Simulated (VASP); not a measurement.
# Cr (Cmmm) in VASP: relaxation of cell and atoms with PBE

Aim: the relaxation of cell and atoms of Cr with PBE.

Program: VASP 6.6.1. These are calculated values, not measurements. Logs are shortened: lines on timing, memory, paths and dates and some standing lists are left out, and cuts for length are marked.

**1. The cell of the first run**

Symmetry: Cmmm, No. 65, orthorhombic system. The conventional cell has a = 2.409 Å, b = 4.557 Å, c = 2.240 Å, α = 90.00°, β = 90.00°, γ = 90.00°. Within 3.0 Å of Cr (site symmetry mmm) lie 8 Cr at 2.24 to 2.58 Å.

**2. Relaxation of cell and atoms, PBE**

INCAR reads:

```
ALGO     = Fast           # electronic algorithm
EDIFF    = 1E-7           # SCF threshold, eV
EDIFFG   = -0.01          # ionic threshold
ENCUT    = 600            # plane-wave cutoff, eV
GGA      = PE             # functional
IBRION   = 2              # ionic algorithm
ISIF     = 3              # what is computed and relaxed
ISMEAR   = 0              # smearing method
LASPH    = T              # aspherical terms in the spheres
LCHARG   = F              # write CHGCAR
LREAL    = F              # projectors in reciprocal space
LWAVE    = F              # write WAVECAR
NELM     = 100            # most SCF steps
NSW      = 100            # ionic steps
PREC     = Accurate       # precision mode
SIGMA    = 0.1            # smearing width, eV
```

KPOINTS reads:

```
k-points
0
Gamma
  20 20 18
```

POSCAR reads:

```
Cr
1.0
    1.2046364983     -2.2782841716      0.0000000000
    1.2046364983      2.2782841716      0.0000000000
    0.0000000000      0.0000000000      2.2403797511
Cr
1
Direct
    0.0000000000      0.0000000000      0.0000000000
```

Potentials or basis: VASP PAW PBE potentials, release 64 (Cr_pv).

Started as:

```
$ cat potpaw_PBE.64/Cr_pv/POTCAR > POTCAR
$ mpirun -np 1 vasp_std > vasp.out
```

OUTCAR:

```text
EDIFF = 1E-7
   EDIFFG = -0.01
   ENCUT = 600
   GGA = PE
   IBRION = 2
   ISIF = 3
   ISMEAR = 0
   LASPH = T
   LREAL = F
   NELM = 100
   NSW = 100
   PREC = Accurate

 ion  position               nearest neighbor table
   1  0.000  0.000  0.000-

  LATTYP: Found a base centered orthorhombic cell.
 ALAT       =     2.4092729966
 B/A-ratio  =     1.8912627791
 C/A-ratio  =     0.9298986683

  Lattice vectors:

 A1 = (   1.2046364983,  -2.2782841716,   0.0000000000)
 A2 = (   1.2046364983,   2.2782841716,   0.0000000000)
 A3 = (   0.0000000000,   0.0000000000,   2.2403797511)

Analysis of symmetry for initial positions (statically):
=====================================================================
 Subroutine PRICEL returns:
 Original cell was already a primitive cell.

 Routine SETGRP: Setting up the symmetry group for a
 base centered orthorhombic supercell.

 Subroutine GETGRP returns: Found  8 space group operations
 (whereof  8 operations were pure point group operations)
 out of a pool of  8 trial point group operations.

The static configuration has the point symmetry D_2h.

Analysis of symmetry for dynamics (positions and initial velocities):
=====================================================================
 Subroutine PRICEL returns:
 Original cell was already a primitive cell.

 Routine SETGRP: Setting up the symmetry group for a
 base centered orthorhombic supercell.

 Subroutine GETGRP returns: Found  8 space group operations
 (whereof  8 operations were pure point group operations)
 out of a pool of  8 trial point group operations.

The dynamic configuration has the point symmetry D_2h.

 Subroutine INISYM returns: Found  8 space group operations
 (whereof  8 operations are pure point group operations),
 and found     1 'primitive' translations

----------------------------------------------------------------------------------------

                                     Primitive cell

  volume of cell :      12.2975

  direct lattice vectors                    reciprocal lattice vectors
     1.204636498 -2.278284172  0.000000000     0.415062968 -0.219463404  0.000000000
     1.204636498  2.278284172  0.000000000     0.415062968  0.219463404  0.000000000
     0.000000000  0.000000000  2.240379751     0.000000000  0.000000000  0.446352900

  length of vectors
     2.577154993  2.577154993  2.240379751     0.469511931  0.469511931  0.446352900

  position of ions in fractional coordinates (direct lattice)
     0.000000000  0.000000000  0.000000000

  ion indices of the primitive-cell ions
   primitive index   ion index
                 1           1

----------------------------------------------------------------------------------------

 KPOINTS: k-points

Automatic generation of k-mesh.
 Grid dimensions read from file:
 generate k-points for:   20   20   18

 Generating k-lattice:

  Cartesian coordinates                     Fractional coordinates (reciprocal lattice)
     0.020753148 -0.010973170  0.000000000     0.050000000  0.000000000  0.000000000
     0.020753148  0.010973170  0.000000000     0.000000000  0.050000000  0.000000000
     0.000000000  0.000000000  0.024797383     0.000000000  0.000000000  0.055555556

  Length of vectors
     0.023475597  0.023475597  0.024797383

  Shift w.r.t. Gamma in fractional coordinates (k-lattice)
     0.000000000  0.000000000  0.000000000

 Subroutine IBZKPT returns following result:
 ===========================================

 Found   1110 irreducible k-points:

 Following reciprocal coordinates:
            Coordinates               Weight
  0.000000  0.000000  0.000000      1.000000
  0.050000  0.000000  0.000000      4.000000
  0.100000  0.000000  0.000000      4.000000
  0.150000  0.000000  0.000000      4.000000
  0.200000  0.000000  0.000000      4.000000
  0.250000  0.000000  0.000000      4.000000
[... 16 lines left out ...]
 -0.400000  0.050000  0.000000      4.000000
 -0.350000  0.050000  0.000000      4.000000
 [... further k-points ...]
   k-points           NKPTS =   1110   k-points in BZ     NKDIM =   1110   number of bands    NBANDS=     10
   number of dos      NEDOS =    301   number of ions     NIONS =      1
   total plane-waves  NPLWV =  10368
   dimension x,y,z NGX =    24 NGY =   24 NGZ =   18
   dimension x,y,z NGXF=    48 NGYF=   48 NGZF=   36
   ions per type =               1
   NGX,Y,Z   is equivalent  to a cutoff of  15.48, 15.48, 13.36 a.u.
   NGXF,Y,Z  is equivalent  to a cutoff of  30.96, 30.96, 26.71 a.u.
 SYSTEM =  unknown system
   PREC   = accura    normal or accurate (medium, high low for compatibility)
   ISTART =      0    job   : 0-new  1-cont  2-samecut
   ICHARG =      2    charge: 1-file 2-atom 10-const
   ISPIN  =      1    spin polarized calculation?
   LNONCOLLINEAR =      F non collinear calculations
   LSORBIT =      F    spin-orbit coupling
   LASPH  =      T    aspherical Exc in radial PAW
   ENCUT  =  600.0 eV  44.10 Ry    6.64 a.u.   5.15  5.15  4.47*2*pi/ulx,y,z
   NELM   =    100;   NELMIN=  2; NELMDL= -5     # of ELM steps
   EDIFF  = 0.1E-06   stopping-criterion for ELM
   LREAL  =      F    real-space projection
   EDIFFG = -.1E-01   stopping-criterion for IOM
   NSW    =    100    number of steps for IOM
   IBRION =      2    ionic relax: 0-MD 1-quasi-New 2-CG
   NFREE  =      1    steps in history (QN), initial steepest desc. (CG)
   ISIF   =      3    stress and relaxation
   ISYM   =      2    0-nonsym 1-usesym 2-fastsym
   POTIM  = 0.5000    time-step for ionic-motion
   TEBEG  =    0.0;   TEEND  =   0.0 temperature during run
   PSTRESS=    0.0 pullay stress
   NELECT =      12.0000    total number of electrons
   NUPDOWN=      -1.0000    fix difference up-down
   EMIN   =  10.00;   EMAX   =-10.00  energy-range for DOS
   EFERMI =   0.00;   METHOD = LEGACY
   ISMEAR =     0;   SIGMA  =   0.10  broadening in eV -4-tet -1-fermi 0-gaus
   EFERMI_NEDOS =   21; number of points for ismear=-14 and -15
   IALGO  =     68    algorithm
   IMIX   =      4    mixing-type and parameters
     AMIX     =   0.40;   BMIX     =  1.00
     AMIX_MAG =   1.60;   BMIX_MAG =  1.00
  volume/ion in A,a.u.               =      12.30        82.99
  Fermi-wavevector in a.u.,A,eV,Ry     =   1.623791  3.068520 35.874433  2.636696
  Thomas-Fermi vector in A             =   2.717183
   LORBIT       =      0    0 simple, 1 ext, 2 COOP (PROOUT), +10 PAW based schemes
   GGA     = PE    functional components
   LHFCALC =     F    Hartree Fock is set to
   AEXX    =    0.0000 exact exchange contribution
   IVDW    =     0    specifies the selected vdW correction
   LEPSILON=     F    determine dielectric tensor
   LRPA    =     F    only Hartree local field effects (RPA)
 conjugate gradient relaxation of ions
 non-spin polarized calculation
 RMM-DIIS sequential band-by-band and
 Gauss-broadening in eV      SIGMA  =   0.10
  energy-cutoff  :      600.00
  volume of cell :       12.30
 maximum number of plane-waves:       427
 NGX is ok and might be reduce to    24
   NGX = 11   NGY = 11   NGZ =  9

--------------------------------------- Ionic step        1  -------------------------------------------

 number of electron      12.0000003 magnetization

 Free energy of the ion-electron system (eV)
  ---------------------------------------------------
  ext. energy  EPLUGINS =         0.00000000
  ---------------------------------------------------
  free energy    TOTEN  =        -8.78236161 eV

  energy without entropy =       -8.77698490  energy(sigma->0) =       -8.77967325

------------------------ aborting loop because EDIFF is reached ----------------------------------------

  FORCE on cell =-STRESS in cart. coord.  units (eV):
  Direction    XX          YY          ZZ          XY          YZ          ZX
  --------------------------------------------------------------------------------------
  -------------------------------------------------------------------------------------
  Total       -0.0356094     -0.0129811      0.0272348     -0.0000000      0.0000000      0.0000000
  in kB       -4.6393794     -1.6912432      3.5482954     -0.0000000      0.0000000      0.0000000
  external PRESSURE =      -0.9274424 kB  Pullay stress =       0.0000000 kB
[... 160 lines left out ...]
  energy  without entropy=       -8.7770851034  energy(sigma->0) =       -8.77974626

--------------------------------------- Ionic step        6  -------------------------------------------

 number of electron      12.0000002 magnetization

 Free energy of the ion-electron system (eV)
  ---------------------------------------------------
  ext. energy  EPLUGINS =         0.00000000
  ---------------------------------------------------
  free energy    TOTEN  =        -8.78241379 eV

  energy without entropy =       -8.77711149  energy(sigma->0) =       -8.77976264

 E-fermi :  10.1647     XC(G=0): -13.2244

 val. band max:       10.1645159268   @ k =   0.1000   0.1000   0.4444
 cond. band min:      10.1661300508   @ k =   0.1000   0.1000   0.2778
 fundamental gap:      0.0016141240
 Fermi energy:        10.1647410349

 k-point     1 :       0.0000    0.0000    0.0000
  band No.  band energies     occupation
      1     -32.5062      2.00000
      2     -32.3709      2.00000
      3     -32.1730      2.00000
      4       2.6213      2.00000
      5       6.8599      2.00000
      6       8.8579      2.00000
      7      10.2150      0.47742
      8      12.7151      0.00000
      9      12.9194      0.00000
     10      17.6740      0.00000
[... 287 lines left out ...]
 k-point    24 :      -0.3500    0.0500    0.0000
  band No.  band energies     occupation
      1     -33.0308      2.00000
      2     -32.6397      2.00000
      3     -32.1072      2.00000
      4       5.6527      2.00000
      5       7.4268      2.00000
      6       8.9436      2.00000
      7      11.6263      0.00000
      8      11.6850      0.00000
      9      12.4792      0.00000
     10      17.6725      0.00000

 [... further k-points ...]

------------------------ aborting loop because EDIFF is reached ----------------------------------------

  FORCE on cell =-STRESS in cart. coord.  units (eV):
  Direction    XX          YY          ZZ          XY          YZ          ZX
  --------------------------------------------------------------------------------------
  -------------------------------------------------------------------------------------
  Total       -0.0082845      0.0018907     -0.0063232      0.0000000      0.0000000      0.0000000
  in kB       -1.0797296      0.2464195     -0.8241045      0.0000000      0.0000000      0.0000000
  external PRESSURE =      -0.5524715 kB  Pullay stress =       0.0000000 kB
[... 16 lines left out ...]
  FREE ENERGIE OF THE ION-ELECTRON SYSTEM (eV)
  ---------------------------------------------------
  free  energy   TOTEN  =        -8.7824137878 eV

  energy  without entropy=       -8.7771114926  energy(sigma->0) =       -8.77976264

 reached required accuracy - stopping structural energy minimisation
```

Wall time 3.5 min (1 thread of Intel Xeon Platinum 8375C at 2.90GHz (Ice Lake), shared host); peak memory 0.3 GiB.

What came out:

```yaml
Free_energy: -8.7824 eV
Relaxed_volume: 12.29 Å³/atom
Relaxed_cell: a = 2.576 Å, b = 2.576 Å, c = 2.243 Å, α = 90.00°, β = 90.00°, γ = 124.35°
Space_group_after_relaxing_to_0.1_Å: Cmmm (No. 65)
Energy_gained_by_relaxing: 0.1 meV/atom
Ionic_steps: 6
Pressure_after_relaxing: -0.1 GPa
Band_gap_on_the_k_mesh: zero (bands 6 and 7 overlap by 1.04 eV)
```

Final structure:
```xyz
1
Lattice="1.2025 -2.2784 0.0000 1.2025 2.2784 0.0000 0.0000 0.0000 2.2434" Properties=species:S:1:pos:R:3 pbc="T T T"
Cr    0.0000    0.0000    0.0000
```

Caveat: the run has no spin polarisation.
